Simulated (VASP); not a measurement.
# HfB (Fm-3m) in VASP: a series of runs

Aim: see how the results for HfB move with the level of theory and the settings. Levels: PBEsol, LDA. Tasks: single point.

All numbers are computed with VASP 6.6.1; they aren't measurements. Logs are shortened: lines on timing, memory, paths and dates and some standing lists are left out, and cuts for length are marked.

## Step 1: The cell of the first run

The structure is cubic, space group Fm-3m (No. 225). The conventional cell has a = 4.620 Å, b = 4.620 Å, c = 4.620 Å, α = 90.00°, β = 90.00°, γ = 90.00°. Hf (site symmetry m-3m) has 6 B at 2.31 Å within 3.1 Å. B (site symmetry m-3m) has 6 Hf at 2.31 Å within 3.1 Å.

## Step 2: Single point, PBEsol

INCAR

```
ALGO = Normal
EDIFF = 1E-6
ENCUT = 500
GGA = PS
GGA_COMPAT = F
ISIF = 2
ISMEAR = -1
LASPH = T
LCHARG = T
LELF = T
LREAL = F
LVHAR = T
LWAVE = F
NBANDS = 14
NELM = 120
PREC = Accurate
SIGMA = 0.05
```

KPOINTS

```
k-points
0
Gamma
  15 15 15
```

POSCAR

```
HfB
1.0
    0.0000000000      2.3100000000      2.3100000000
    2.3100000000      0.0000000000      2.3100000000
    2.3100000000      2.3100000000      0.0000000000
Hf B
1 1
Direct
    0.5000000000      0.5000000000      0.5000000000
    0.0000000000      0.0000000000      0.0000000000
```

Potentials or basis: VASP PAW PBE potentials, release 64 (Hf_pv, B).

Command:

```console
> cat potpaw_PBE.64/Hf_pv/POTCAR potpaw_PBE.64/B/POTCAR > POTCAR
> mpirun -np 1 vasp_std > vasp.out
```

OUTCAR:

```text
EDIFF = 1E-6
   ENCUT = 500
   GGA = PS
   ISIF = 2
   ISMEAR = -1
   LASPH = T
   LREAL = F
   NELM = 120
   PREC = Accurate

 ion  position               nearest neighbor table
   1  0.500  0.500  0.500-   2 2.31   2 2.31   2 2.31   2 2.31   2 2.31   2 2.31
   2  0.000  0.000  0.000-   1 2.31   1 2.31   1 2.31   1 2.31   1 2.31   1 2.31

  LATTYP: Found a face centered cubic cell.
 ALAT       =     4.6200000000

  Lattice vectors:

 A1 = (   0.0000000000,   2.3100000000,   2.3100000000)
 A2 = (   2.3100000000,   0.0000000000,   2.3100000000)
 A3 = (   2.3100000000,   2.3100000000,   0.0000000000)

Analysis of symmetry for initial positions (statically):
=====================================================================
 Subroutine PRICEL returns:
 Original cell was already a primitive cell.

 Routine SETGRP: Setting up the symmetry group for a
 face centered cubic supercell.

 Subroutine GETGRP returns: Found 48 space group operations
 (whereof 48 operations were pure point group operations)
 out of a pool of 48 trial point group operations.

The static configuration has the point symmetry O_h .

Analysis of symmetry for dynamics (positions and initial velocities):
=====================================================================
 Subroutine PRICEL returns:
 Original cell was already a primitive cell.

 Routine SETGRP: Setting up the symmetry group for a
 face centered cubic supercell.

 Subroutine GETGRP returns: Found 48 space group operations
 (whereof 48 operations were pure point group operations)
 out of a pool of 48 trial point group operations.

The dynamic configuration has the point symmetry O_h .

 Subroutine INISYM returns: Found 48 space group operations
 (whereof 48 operations are pure point group operations),
 and found     1 'primitive' translations

----------------------------------------------------------------------------------------

                                     Primitive cell

  volume of cell :      24.6528

  direct lattice vectors                    reciprocal lattice vectors
     0.000000000  2.310000000  2.310000000    -0.216450216  0.216450216  0.216450216
     2.310000000  0.000000000  2.310000000     0.216450216 -0.216450216  0.216450216
     2.310000000  2.310000000  0.000000000     0.216450216  0.216450216 -0.216450216

  length of vectors
     3.266833329  3.266833329  3.266833329     0.374902772  0.374902772  0.374902772

  position of ions in fractional coordinates (direct lattice)
     0.500000000  0.500000000  0.500000000
     0.000000000  0.000000000  0.000000000

  ion indices of the primitive-cell ions
   primitive index   ion index
                 1           1
                 2           2

----------------------------------------------------------------------------------------

 KPOINTS: k-points

Automatic generation of k-mesh.
 Grid dimensions read from file:
 generate k-points for:   15   15   15

 Generating k-lattice:

  Cartesian coordinates                     Fractional coordinates (reciprocal lattice)
    -0.014430014  0.014430014  0.014430014     0.066666667  0.000000000  0.000000000
     0.014430014 -0.014430014  0.014430014     0.000000000  0.066666667  0.000000000
     0.014430014  0.014430014 -0.014430014     0.000000000  0.000000000  0.066666667

  Length of vectors
     0.024993518  0.024993518  0.024993518

  Shift w.r.t. Gamma in fractional coordinates (k-lattice)
     0.000000000  0.000000000  0.000000000

 Subroutine IBZKPT returns following result:
 ===========================================

 Found    120 irreducible k-points:

 Following reciprocal coordinates:
            Coordinates               Weight
  0.000000  0.000000  0.000000      1.000000
  0.066667  0.000000  0.000000      8.000000
  0.133333  0.000000  0.000000      8.000000
  0.200000  0.000000  0.000000      8.000000
  0.266667  0.000000  0.000000      8.000000
  0.333333  0.000000  0.000000      8.000000
[... 16 lines left out ...]
  0.133333  0.133333  0.000000      6.000000
  0.200000  0.133333  0.000000     24.000000
 [... further k-points ...]
   k-points           NKPTS =    120   k-points in BZ     NKDIM =    120   number of bands    NBANDS=     14
   number of dos      NEDOS =    301   number of ions     NIONS =      2
   total plane-waves  NPLWV =  13824
   dimension x,y,z NGX =    24 NGY =   24 NGZ =   24
   dimension x,y,z NGXF=    48 NGYF=   48 NGZF=   48
   ions per type =               1   1
   NGX,Y,Z   is equivalent  to a cutoff of  12.21, 12.21, 12.21 a.u.
   NGXF,Y,Z  is equivalent  to a cutoff of  24.43, 24.43, 24.43 a.u.
 SYSTEM =  unknown system
   PREC   = accura    normal or accurate (medium, high low for compatibility)
   ISTART =      0    job   : 0-new  1-cont  2-samecut
   ICHARG =      2    charge: 1-file 2-atom 10-const
   ISPIN  =      1    spin polarized calculation?
   LNONCOLLINEAR =      F non collinear calculations
   LSORBIT =      F    spin-orbit coupling
   LASPH  =      T    aspherical Exc in radial PAW
   ENCUT  =  500.0 eV  36.75 Ry    6.06 a.u.   5.96  5.96  5.96*2*pi/ulx,y,z
   NELM   =    120;   NELMIN=  2; NELMDL= -5     # of ELM steps
   EDIFF  = 0.1E-05   stopping-criterion for ELM
   LREAL  =      F    real-space projection
   EDIFFG = 0.1E-04   stopping-criterion for IOM
   NSW    =      0    number of steps for IOM
   IBRION =     -1    ionic relax: 0-MD 1-quasi-New 2-CG
   NFREE  =      0    steps in history (QN), initial steepest desc. (CG)
   ISIF   =      2    stress and relaxation
   ISYM   =      2    0-nonsym 1-usesym 2-fastsym
   POTIM  = 0.5000    time-step for ionic-motion
   TEBEG  =    0.0;   TEEND  =   0.0 temperature during run
   PSTRESS=    0.0 pullay stress
   NELECT =      13.0000    total number of electrons
   NUPDOWN=      -1.0000    fix difference up-down
   EMIN   =  10.00;   EMAX   =-10.00  energy-range for DOS
   EFERMI =   0.00;   METHOD = LEGACY
   ISMEAR =    -1;   SIGMA  =   0.05  broadening in eV -4-tet -1-fermi 0-gaus
   EFERMI_NEDOS =   21; number of points for ismear=-14 and -15
   IALGO  =     38    algorithm
   IMIX   =      4    mixing-type and parameters
     AMIX     =   0.40;   BMIX     =  1.00
     AMIX_MAG =   1.60;   BMIX_MAG =  1.00
  volume/ion in A,a.u.               =      12.33        83.18
  Fermi-wavevector in a.u.,A,eV,Ry     =   1.322617  2.499383 23.800871  1.749315
  Thomas-Fermi vector in A             =   2.452285
   LORBIT       =      0    0 simple, 1 ext, 2 COOP (PROOUT), +10 PAW based schemes
   GGA     = PS    functional components
   LHFCALC =     F    Hartree Fock is set to
   AEXX    =    0.0000 exact exchange contribution
   IVDW    =     0    specifies the selected vdW correction
   LEPSILON=     F    determine dielectric tensor
   LRPA    =     F    only Hartree local field effects (RPA)
 non-spin polarized calculation
  energy-cutoff  :      500.00
  volume of cell :       24.65
 maximum number of plane-waves:       638
   NGX = 11   NGY = 11   NGZ = 11

 number of electron      13.0000002 magnetization

 Free energy of the ion-electron system (eV)
  ---------------------------------------------------
  ext. energy  EPLUGINS =         0.00000000
  ---------------------------------------------------
  free energy    TOTEN  =       -18.21126682 eV

  energy without entropy =      -18.20333255  energy(sigma->0) =      -18.20729969

 E-fermi :   5.0154     XC(G=0): -12.4029

 val. band max:        4.9961177315   @ k =   0.2667   0.2667   0.0000
 cond. band min:       5.0385959125   @ k =   0.4000   0.2667   0.1333
 fundamental gap:      0.0424781810
 Fermi energy:         5.0153519156

 k-point     1 :       0.0000    0.0000    0.0000
  band No.  band energies     occupation
      1     -23.2541      2.00000
      2     -23.2541      2.00000
      3     -23.2541      2.00000
      4      -4.5656      2.00000
      5       7.1484      0.00000
      6       7.1484      0.00000
      7       7.1484      0.00000
      8       8.9980      0.00000
      9       8.9980      0.00000
     10       8.9980      0.00000
     11       9.1940      0.00000
     12       9.1940      0.00000
     13      16.6508      0.00000
     14      18.0423      0.00000

 k-point     2 :       0.0667    0.0000    0.0000
  band No.  band energies     occupation
      1     -23.2883      2.00000
      2     -23.2575      2.00000
      3     -23.2575      2.00000
      4      -4.4355      2.00000
      5       6.6944      0.00000
      6       7.0679      0.00000
      7       7.0679      0.00000
      8       8.0650      0.00000
      9       8.0650      0.00000
     10       9.2435      0.00000
     11      10.4675      0.00000
     12      10.4675      0.00000
     13      16.9851      0.00000
     14      18.1890      0.00000

 k-point     3 :       0.1333    0.0000    0.0000
  band No.  band energies     occupation
      1     -23.3839      2.00000
      2     -23.2672      2.00000
      3     -23.2672      2.00000
      4      -4.0574      2.00000
      5       5.7727      0.00000
      6       6.3972      0.00000
      7       6.3972      0.00000
      8       7.9842      0.00000
      9       7.9842      0.00000
     10       9.6137      0.00000
     11      11.9873      0.00000
     12      11.9873      0.00000
     13      17.9099      0.00000
     14      18.5551      0.00000
[... 324 lines left out ...]
 k-point    23 :       0.1333    0.1333    0.0000
  band No.  band energies     occupation
      1     -23.3746      2.00000
      2     -23.2980      2.00000
      3     -23.2980      2.00000
      4      -3.8987      2.00000
      5       5.3436      0.00281
      6       6.3532      0.00000
      7       6.6582      0.00000
      8       6.6582      0.00000
      9       9.4753      0.00000
     10      10.3997      0.00000
     11      10.3997      0.00000
     12      13.1520      0.00000
     13      18.2875      0.00000
     14      18.8934      0.00000

 k-point    24 :       0.2000    0.1333    0.0000
  band No.  band energies     occupation
      1     -23.4641      2.00000
      2     -23.3194      2.00000
      3     -23.3114      2.00000
      4      -3.4764      2.00000
      5       4.5328      1.99987
      6       5.6516      0.00001
      7       6.3608      0.00000
      8       6.9630      0.00000
      9       9.4898      0.00000
     10      10.8604      0.00000
     11      11.4719      0.00000
     12      14.2333      0.00000
     13      19.2206      0.00000
     14      19.3726      0.00000

 [... further k-points ...]
[... 5 lines left out ...]
  --------------------------------------------------------------------------------------
  -------------------------------------------------------------------------------------
  Total        3.7875080      3.7875080      3.7875080      0.0000000      0.0000000     -0.0000000
  in kB      246.1490767    246.1490767    246.1490767      0.0000000      0.0000000     -0.0000000
  external PRESSURE =     246.1490767 kB  Pullay stress =       0.0000000 kB

 VOLUME and BASIS-vectors are now :
 -----------------------------------------------------------------------------
  energy-cutoff  :      500.00
  volume of cell :       24.65
      direct lattice vectors                 reciprocal lattice vectors
     0.000000000  2.310000000  2.310000000    -0.216450216  0.216450216  0.216450216
     2.310000000  0.000000000  2.310000000     0.216450216 -0.216450216  0.216450216
     2.310000000  2.310000000  0.000000000     0.216450216  0.216450216 -0.216450216

 POSITION                                       TOTAL-FORCE (eV/Angst)
 -----------------------------------------------------------------------------------
      2.31000      2.31000      2.31000        -0.000000     -0.000000     -0.000000
      0.00000      0.00000      0.00000         0.000000      0.000000      0.000000
 -----------------------------------------------------------------------------------
    total drift:                               -0.000000     -0.000000      0.000000

  FREE ENERGIE OF THE ION-ELECTRON SYSTEM (eV)
  ---------------------------------------------------
  free  energy   TOTEN  =       -18.2112668227 eV

  energy  without entropy=      -18.2033325535  energy(sigma->0) =      -18.20729969
```

It took 31 s on 1 thread of AMD EPYC (Zen 3), shared host; peak memory 0.14 GiB.

Results:

```yaml
Free_energy: -18.2113 eV
Pressure: 24.6 GPa
Band_gap_on_the_k_mesh: zero (an odd number of electrons rules out a gap without spin polarisation)
```

Levels at points of the mesh, in eV from the Fermi level:
| k point | band 3 | band 4 | band 5 | band 6 | band 7 | band 8 | band 9 | band 10 | band 11 | band 12 |
| --- | --- | --- | --- | --- | --- | --- | --- | --- | --- | --- |
| (0.00, 0.00, 0.00) | -28.27 | -9.58 | 2.13 | 2.13 | 2.13 | 3.98 | 3.98 | 3.98 | 4.18 | 4.18 |

Caveat: the cell stands under pressure; the PAW data sets were made with another functional, which shifts forces and pressure a little; spin-orbit coupling is left out, which moves the levels of the heavy elements; an odd number of electrons without spin polarisation forces a metal; a magnetic or distorted state may lie lower.

## Step 3: Single point, LDA

INCAR

```
PREC = Accurate
ENCUT = 500
EDIFF = 1E-6
ISMEAR = -1
SIGMA = 0.05
LREAL = F
LASPH = T
NELM = 120
ALGO = Normal
ISIF = 2
LWAVE = F
LCHARG = T
GGA = CA
LELF = T
LVHAR = T
NBANDS = 14
GGA_COMPAT = F
```

KPOINTS

```
regular mesh
0
Gamma
  15 15 15
```

POSCAR is that of step 2.

Potentials or basis: VASP PAW LDA potentials, release 64 (Hf_pv, B).

Command:

```console
> cat potpaw_LDA.64/Hf_pv/POTCAR potpaw_LDA.64/B/POTCAR > POTCAR
> mpirun -np 1 vasp_std > vasp.out
```

Run time: 14 s. Hardware: 1 thread of Intel Xeon 8481C, shared host; peak memory 0.16 GiB.

The run converged. Its results:

```
Free energy            : -18.8759 eV
Pressure               : 20.0 GPa
Band gap on the k mesh : zero (an odd number of electrons rules out a gap without spin polarisation)
```

Levels at points of the mesh, in eV from the Fermi level:
```
           k point  band 4  band 5  band 6  band 7  band 8  band 9  band 10  band 11
(0.00, 0.00, 0.00)   -9.45    2.11    2.11    2.11    3.95    3.95     3.95     4.15
```

Caveat: the cell stands under pressure; spin-orbit coupling is left out, which moves the levels of the heavy elements; an odd number of electrons without spin polarisation forces a metal; a magnetic or distorted state may lie lower.

The gap in the log of VASP goes by the Fermi energy; the results here count the filled bands.